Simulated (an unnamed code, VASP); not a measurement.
This is a calculation of Al2O3 for the unnamed code.

File input.yaml:

```yaml
crystal:
  lattice:
    - [2.8843249483, 0.0, 0.0]
    - [-1.4421624742, 2.497898678, 0.0]
    - [0.0, 0.0, 9.33675446]
  atoms:
    - { symbol: Al, position: [0.0, 0.0, 0.85000767] }
    - { symbol: Al, position: [0.0, 0.0, 0.14999233] }
    - { symbol: O, position: [0.3333333333, 0.6666666667, 0.77768308] }
    - { symbol: O, position: [0.6666666667, 0.3333333333, 0.0] }
    - { symbol: O, position: [0.3333333333, 0.6666666667, 0.22231692] }
hamiltonian:
  xc: revpbe
  pseudopotentials: { kind: paw }
  dispersion: d3bj
kpoints:
  mp_grid: { grid: [11, 11, 3] }
scf:
  occupations: { method: fermi_dirac, width: 0.05 }
output:
  forces: true
  stress: true
  eigenvalues: true
relax:
  f_tol: 0.01
  max_steps: 40
  cell: { stress_tol: 0.05 }
```

Potentials or basis: unnamed-code PAW.

The run is started by

```bash
$ dft run input.yaml --threads 1 --pin off --max-ram 3584MiB --backend cpu --events-out ev --progress --plain --runs-dir out
```

Task: Translate it to VASP 6.6.1. Potentials there: VASP PAW PBE potentials, release 64 (Al, O).

Result: As run (the cutoff follows the program's own potentials):

Contents of INCAR:

```
PREC = Accurate ; ENCUT = 600
EDIFF = 1E-6 ; ISMEAR = -1
SIGMA = 0.05 ; LREAL = F
LASPH = T ; NELM = 100
ALGO = Normal ; ISIF = 3
LWAVE = F ; LCHARG = F
GGA = RE ; IVDW = 12
IBRION = 2 ; NSW = 60
EDIFFG = -0.01
```

The input KPOINTS:

```
Automatic mesh
0
Gamma
  11 11 3
```

The input POSCAR:

```
Al2O3
1.0
    2.8843249483      0.0000000000      0.0000000000
   -1.4421624742      2.4978986780      0.0000000000
    0.0000000000      0.0000000000      9.3367544600
Al O
2 3
Direct
    0.0000000000      0.0000000000      0.8500076700
    0.0000000000      0.0000000000      0.1499923300
    0.3333333333      0.6666666667      0.7776830800
    0.6666666667      0.3333333333      0.0000000000
    0.3333333333      0.6666666667      0.2223169200
```

Potentials or basis: VASP PAW PBE potentials, release 64 (Al, O).

The run is started by

```bash
$ cat potpaw_PBE.64/Al/POTCAR potpaw_PBE.64/O/POTCAR > POTCAR
$ mpirun -np 1 vasp_std > vasp.out
```

Both were run:

|  | VASP | unnamed code | unnamed code less VASP |
| --- | --- | --- | --- |
| gap on the k mesh at the Fermi level, each at its own relaxed structure (eV) | 4.58 | 4.59 | +0.004 |
| relaxed volume (Å³/atom) | 10.16 | 10.20 | +0.047 |
| relaxed cell length with the largest relative difference (Å) | 7.150 | 7.175 | +0.0243 |

VASP's potentials were made for PBE, not for revPBE.

Noted on VASP's run: the volume moved by over 15 %. Noted on the unnamed code's run: the volume moved by over 15 %; odd divisions of the mesh miss points on the zone boundary, where band edges often lie, so the gap on the mesh can be too wide; the plane-wave basis is chosen anew once the cell has moved, so the energies of steps on either side of that aren't comparable.

Time and hardware:

- unnamed code: 45 s of wall time on 2 threads of an Arm Neoverse V1, started by `dft run input.yaml --threads 2 --pin off --max-ram 5632MiB --backend cpu --events-out ev --progress --plain --runs-dir out`.

Each time is that of a single run on a host shared with other jobs, which can slow it. The unnamed code's time covers its whole relaxation, of 18 steps. The unnamed code was a development build. These times show the scale of the cost.
